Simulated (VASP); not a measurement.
# HfO2 (fluorite type) (Fm-3m) in VASP: further runs, part 2 of 2

VASP 6.6.1.

## Step 4: Single point, r2SCAN

This run uses another cell than the first one, of 10.82 Å³/atom.

POSCAR reads:

```
HfO2
1.0
    0.0000000000      2.5318441313      2.5318441313
    2.5318441313      0.0000000000      2.5318441313
    2.5318441313      2.5318441313      0.0000000000
Hf O
1 2
Direct
    0.0000000000      0.0000000000      0.0000000000
    0.2500000000      0.2500000000      0.2500000000
    0.7500000000      0.7500000000      0.7500000000
```

INCAR.step1 reads:

```
PREC = Accurate ; ENCUT = 520
ISMEAR = -1 ; SIGMA = 0.1
LREAL = False ; LASPH = True
NELM = 80 ; NBANDS = 18
GGA = PE ; ALGO = Normal
EDIFF = 1E-4 ; LWAVE = True
LCHARG = False
```

INCAR.step2 reads:

```
PREC = Accurate ; ENCUT = 520
EDIFF = 1E-6 ; ISMEAR = -1
SIGMA = 0.1 ; LREAL = False
LASPH = True ; NELM = 80
ALGO = Normal ; ISIF = 2
LWAVE = False ; LCHARG = False
METAGGA = R2SCAN ; LMIXTAU = True
NBANDS = 18 ; ISTART = 1
```

KPOINTS reads:

```
regular mesh
0
Gamma
  12 12 12
```

Potentials or basis: VASP PAW PBE potentials, release 64 (Hf_pv, O).

On the command line:

```sh
$ cat potpaw_PBE.64/Hf_pv/POTCAR potpaw_PBE.64/O/POTCAR > POTCAR
$ cp INCAR.step1 INCAR
$ mpirun -np 1 vasp_std > vasp.out
$ cp INCAR.step2 INCAR
$ mpirun -np 1 vasp_std > vasp.out
```

OUTCAR:

```text
PREC = Accurate
   ENCUT = 520
   EDIFF = 1E-6
   ISMEAR = -1
   LREAL = False
   LASPH = True
   NELM = 80
   ISIF = 2
   METAGGA = R2SCAN
   ISTART = 1

 ion  position               nearest neighbor table
   1  0.000  0.000  0.000-   2 2.19   3 2.19   3 2.19   3 2.19   3 2.19   2 2.19   2 2.19   2 2.19

   2  0.250  0.250  0.250-   1 2.19   1 2.19   1 2.19   1 2.19
   3  0.750  0.750  0.750-   1 2.19   1 2.19   1 2.19   1 2.19

  LATTYP: Found a face centered cubic cell.
 ALAT       =     5.0636882626

  Lattice vectors:

 A1 = (   0.0000000000,   2.5318441313,   2.5318441313)
 A2 = (   2.5318441313,   0.0000000000,   2.5318441313)
 A3 = (   2.5318441313,   2.5318441313,   0.0000000000)

Analysis of symmetry for initial positions (statically):
=====================================================================
 Subroutine PRICEL returns:
 Original cell was already a primitive cell.

 Routine SETGRP: Setting up the symmetry group for a
 face centered cubic supercell.

 Subroutine GETGRP returns: Found 48 space group operations
 (whereof 48 operations were pure point group operations)
 out of a pool of 48 trial point group operations.

The static configuration has the point symmetry O_h .

Analysis of symmetry for dynamics (positions and initial velocities):
=====================================================================
 Subroutine PRICEL returns:
 Original cell was already a primitive cell.

 Routine SETGRP: Setting up the symmetry group for a
 face centered cubic supercell.

 Subroutine GETGRP returns: Found 48 space group operations
 (whereof 48 operations were pure point group operations)
 out of a pool of 48 trial point group operations.

The dynamic configuration has the point symmetry O_h .

 Subroutine INISYM returns: Found 48 space group operations
 (whereof 48 operations are pure point group operations),
 and found     1 'primitive' translations

----------------------------------------------------------------------------------------

                                     Primitive cell

  volume of cell :      32.4594

  direct lattice vectors                    reciprocal lattice vectors
     0.000000000  2.531844131  2.531844131    -0.197484511  0.197484511  0.197484511
     2.531844131  0.000000000  2.531844131     0.197484511 -0.197484511  0.197484511
     2.531844131  2.531844131  0.000000000     0.197484511  0.197484511 -0.197484511

  length of vectors
     3.580568308  3.580568308  3.580568308     0.342053207  0.342053207  0.342053207

  position of ions in fractional coordinates (direct lattice)
     0.000000000  0.000000000  0.000000000
     0.250000000  0.250000000  0.250000000
     0.750000000  0.750000000  0.750000000

  ion indices of the primitive-cell ions
   primitive index   ion index
                 1           1
                 2           2
                 3           3

----------------------------------------------------------------------------------------

 KPOINTS: regular mesh

Automatic generation of k-mesh.
 Grid dimensions read from file:
 generate k-points for:   12   12   12

 Generating k-lattice:

  Cartesian coordinates                     Fractional coordinates (reciprocal lattice)
    -0.016457043  0.016457043  0.016457043     0.083333333  0.000000000  0.000000000
     0.016457043 -0.016457043  0.016457043     0.000000000  0.083333333  0.000000000
     0.016457043  0.016457043 -0.016457043     0.000000000  0.000000000  0.083333333

  Length of vectors
     0.028504434  0.028504434  0.028504434

  Shift w.r.t. Gamma in fractional coordinates (k-lattice)
     0.000000000  0.000000000  0.000000000

 Subroutine IBZKPT returns following result:
 ===========================================

 Found     72 irreducible k-points:

 Following reciprocal coordinates:
            Coordinates               Weight
  0.000000  0.000000  0.000000      1.000000
  0.083333  0.000000  0.000000      8.000000
  0.166667  0.000000  0.000000      8.000000
  0.250000  0.000000  0.000000      8.000000
  0.333333  0.000000  0.000000      8.000000
  0.416667  0.000000  0.000000      8.000000
[... 16 lines left out ...]
  0.500000  0.166667  0.000000     24.000000
 -0.416667  0.166667  0.000000     24.000000
 [... further k-points ...]
   k-points           NKPTS =     72   k-points in BZ     NKDIM =     72   number of bands    NBANDS=     18
   number of dos      NEDOS =    301   number of ions     NIONS =      3
   total plane-waves  NPLWV =  21952
   dimension x,y,z NGX =    28 NGY =   28 NGZ =   28
   dimension x,y,z NGXF=    56 NGYF=   56 NGZF=   56
   ions per type =               1   2
   NGX,Y,Z   is equivalent  to a cutoff of  13.00, 13.00, 13.00 a.u.
   NGXF,Y,Z  is equivalent  to a cutoff of  26.00, 26.00, 26.00 a.u.
 SYSTEM =  unknown system
   PREC   = accura    normal or accurate (medium, high low for compatibility)
   ISTART =      1    job   : 0-new  1-cont  2-samecut
   ICHARG =      0    charge: 1-file 2-atom 10-const
   ISPIN  =      1    spin polarized calculation?
   LNONCOLLINEAR =      F non collinear calculations
   LSORBIT =      F    spin-orbit coupling
   LASPH  =      T    aspherical Exc in radial PAW
   ENCUT  =  520.0 eV  38.22 Ry    6.18 a.u.   6.66  6.66  6.66*2*pi/ulx,y,z
   NELM   =     80;   NELMIN=  2; NELMDL=  0     # of ELM steps
   EDIFF  = 0.1E-05   stopping-criterion for ELM
   LREAL  =      F    real-space projection
   EDIFFG = 0.1E-04   stopping-criterion for IOM
   NSW    =      0    number of steps for IOM
   IBRION =     -1    ionic relax: 0-MD 1-quasi-New 2-CG
   NFREE  =      0    steps in history (QN), initial steepest desc. (CG)
   ISIF   =      2    stress and relaxation
   ISYM   =      2    0-nonsym 1-usesym 2-fastsym
   POTIM  = 0.5000    time-step for ionic-motion
   TEBEG  =    0.0;   TEEND  =   0.0 temperature during run
   PSTRESS=    0.0 pullay stress
   NELECT =      22.0000    total number of electrons
   NUPDOWN=      -1.0000    fix difference up-down
   EMIN   =  10.00;   EMAX   =-10.00  energy-range for DOS
   EFERMI =   0.00;   METHOD = LEGACY
   ISMEAR =    -1;   SIGMA  =   0.10  broadening in eV -4-tet -1-fermi 0-gaus
   EFERMI_NEDOS =   21; number of points for ismear=-14 and -15
   IALGO  =     38    algorithm
   IMIX   =      4    mixing-type and parameters
     AMIX     =   0.40;   BMIX     =  1.00
     AMIX_MAG =   1.60;   BMIX_MAG =  1.00
  volume/ion in A,a.u.               =      10.82        73.02
  Fermi-wavevector in a.u.,A,eV,Ry     =   1.438033  2.717488 28.136005  2.067938
  Thomas-Fermi vector in A             =   2.557044
   LORBIT       =      0    0 simple, 1 ext, 2 COOP (PROOUT), +10 PAW based schemes
   METAGGA = R2SCAN    functional components
   LHFCALC =     F    Hartree Fock is set to
   AEXX    =    0.0000 exact exchange contribution
   IVDW    =     0    specifies the selected vdW correction
   LEPSILON=     F    determine dielectric tensor
   LRPA    =     F    only Hartree local field effects (RPA)
 non-spin polarized calculation
  energy-cutoff  :      520.00
  volume of cell :       32.46
 maximum number of plane-waves:       895
   NGX = 13   NGY = 13   NGZ = 13

 number of electron      21.9999991 magnetization

 Free energy of the ion-electron system (eV)
  ---------------------------------------------------
  ext. energy  EPLUGINS =         0.00000000
  ---------------------------------------------------
  free energy    TOTEN  =       -68.54484121 eV

  energy without entropy =      -68.54484121  energy(sigma->0) =      -68.54484121

 E-fermi :   6.0031     XC(G=0): -12.5998

 val. band max:        3.9422391214   @ k =   0.5000   0.5000   0.0000
 cond. band min:       8.2477930271   @ k =   0.5000   0.5000   0.0000
 fundamental gap:      4.3055539057
 Fermi energy:         6.0031320991

 k-point     1 :       0.0000    0.0000    0.0000
  band No.  band energies     occupation
      1     -26.6983      2.00000
      2     -26.6983      2.00000
      3     -26.6983      2.00000
      4     -15.8101      2.00000
      5     -12.7893      2.00000
      6      -1.5217      2.00000
[... 10 lines left out ...]
     17      14.9877      0.00000
     18      16.6325      0.00000
[... 463 lines left out ...]
 k-point    24 :      -0.4167    0.1667    0.0000
  band No.  band energies     occupation
      1     -27.1053      2.00000
      2     -26.8375      2.00000
      3     -26.7605      2.00000
      4     -14.3598      2.00000
      5     -13.6098      2.00000
      6      -0.9414      2.00000
[... 10 lines left out ...]
     17      15.0098      0.00000
     18      16.6199      0.00000

 [... further k-points ...]
[... 5 lines left out ...]
  --------------------------------------------------------------------------------------
  -------------------------------------------------------------------------------------
  Total       -0.9686522     -0.9686522     -0.9686522      0.0000000      0.0000000      0.0000000
  in kB      -47.8120704    -47.8120704    -47.8120704      0.0000000      0.0000000      0.0000000
  external PRESSURE =     -47.8120704 kB  Pullay stress =       0.0000000 kB

 VOLUME and BASIS-vectors are now :
 -----------------------------------------------------------------------------
  energy-cutoff  :      520.00
  volume of cell :       32.46
      direct lattice vectors                 reciprocal lattice vectors
     0.000000000  2.531844131  2.531844131    -0.197484511  0.197484511  0.197484511
     2.531844131  0.000000000  2.531844131     0.197484511 -0.197484511  0.197484511
     2.531844131  2.531844131  0.000000000     0.197484511  0.197484511 -0.197484511

 POSITION                                       TOTAL-FORCE (eV/Angst)
 -----------------------------------------------------------------------------------
      0.00000      0.00000      0.00000         0.000000     -0.000000     -0.000000
      1.26592      1.26592      1.26592         0.000000      0.000000      0.000000
      3.79777      3.79777      3.79777        -0.000000     -0.000000     -0.000000
 -----------------------------------------------------------------------------------
    total drift:                                0.000000      0.000000      0.000000

  FREE ENERGIE OF THE ION-ELECTRON SYSTEM (eV)
  ---------------------------------------------------
  free  energy   TOTEN  =       -68.5448412103 eV

  energy  without entropy=      -68.5448412102  energy(sigma->0) =      -68.54484121
```

Run time: 2.8 min. Hardware: 1 thread of Intel Xeon Platinum 8259CL at 2.50GHz (Skylake/Cascade Lake), shared host; peak memory 0.19 GiB.

Results:

| Property | Result |
| --- | --- |
| Free energy | -68.5448 eV |
| Pressure | -4.8 GPa |
| Band gap on the k mesh | 4.31 eV |

Levels at points of the mesh, in eV from the valence-band top:
```csv
k point,band 8,band 9,band 10,band 11,band 12,band 13,band 14,band 15
"(0.00, 0.00, 0.00)",-5.46,-0.64,-0.64,-0.64,4.41,4.41,6.50,11.05
"(0.50, 0.00, 0.00)",-3.07,-2.82,-1.90,-1.90,5.11,5.11,7.53,9.63
"(0.50, 0.50, 0.00)",-3.59,-1.56,-1.56,0.00,4.31,6.03,7.21,8.70
```

Caveat: the cell stands under tension; the PAW data sets were made with another functional, which shifts forces and pressure a little; spin-orbit coupling is left out, which moves the levels of the heavy elements. A k mesh can miss the band edges.

## Step 5: Single point, r2SCAN

This run uses another cell than the first one, of 11.15 Å³/atom.

POSCAR reads:

```
HfO2
1.0
    0.0000000000      2.5574200455      2.5574200455
    2.5574200455      0.0000000000      2.5574200455
    2.5574200455      2.5574200455      0.0000000000
Hf O
1 2
Direct
    0.0000000000      0.0000000000      0.0000000000
    0.2500000000      0.2500000000      0.2500000000
    0.7500000000      0.7500000000      0.7500000000
```

INCAR.step1 reads:

```
ALGO = Normal ; EDIFF = 1E-4
ENCUT = 520 ; GGA = PE
ISMEAR = -1 ; LASPH = True
LCHARG = False ; LREAL = False
LWAVE = True ; NBANDS = 18
NELM = 100 ; PREC = Accurate
SIGMA = 0.1
```

INCAR.step2 reads:

```
ALGO = Normal ; EDIFF = 1E-6
ENCUT = 520 ; ISIF = 2
ISMEAR = -1 ; ISTART = 1
LASPH = True ; LCHARG = False
LMIXTAU = True ; LREAL = False
LWAVE = False ; METAGGA = R2SCAN
NBANDS = 18 ; NELM = 100
PREC = Accurate ; SIGMA = 0.1
```

KPOINTS reads:

```
k-points
0
Gamma
  12 12 12
```

On the command line:

```sh
$ cat potpaw_PBE.64/Hf_pv/POTCAR potpaw_PBE.64/O/POTCAR > POTCAR
$ cp INCAR.step1 INCAR
$ mpirun -np 1 vasp_std > vasp.out
$ cp INCAR.step2 INCAR
$ mpirun -np 1 vasp_std > vasp.out
```

It took 3.5 min on 1 thread of Intel Xeon Platinum 8259CL at 2.50GHz (Skylake/Cascade Lake), shared host; peak memory 0.19 GiB.

The run converged. Its results:

```yaml
Free_energy: -68.4940 eV
Pressure: -12.1 GPa
Band_gap_on_the_k_mesh: 4.22 eV
```

Levels at points of the mesh, in eV from the valence-band top:
| k point | band 9 | band 10 | band 11 | band 12 | band 13 | band 14 |
| --- | --- | --- | --- | --- | --- | --- |
| (0.00, 0.00, 0.00) | -0.62 | -0.62 | -0.62 | 4.33 | 4.33 | 6.25 |
| (0.50, 0.00, 0.00) | -2.75 | -1.86 | -1.86 | 4.99 | 4.99 | 7.23 |
| (0.50, 0.50, 0.00) | -1.51 | -1.51 | 0.00 | 4.22 | 5.86 | 6.92 |

Caveat: the cell stands under tension; the PAW data sets were made with another functional, which shifts forces and pressure a little; spin-orbit coupling is left out, which moves the levels of the heavy elements.

## Step 6: Summary

| cell | gap on the mesh (eV) | pressure (GPa) |
| --- | --- | --- |
| a = 3.544 Å, angles 60.0°, 3 atoms | 4.40 | 3.8 |
| a = 3.581 Å, angles 60.0°, 3 atoms | 4.31 | -4.8 |
| a = 3.617 Å, angles 60.0°, 3 atoms | 4.22 | -12.1 |

Alike in all rows: task single point; level r2SCAN; potentials or basis VASP PAW PBE potentials, release 64 (Hf_pv, O); no spin polarisation; k mesh 12 × 12 × 12; cutoff (eV) 520; smearing fermi-dirac 0.1 eV.

Caveats: the PAW data sets were made with another functional, which shifts forces and pressure a little; spin-orbit coupling is left out, which moves the levels of the heavy elements; the cell stands under tension (at least some runs); the cell stands under pressure (at least some runs).

Total energies depend on the potentials used, so only differences within one code and one set of settings carry meaning.
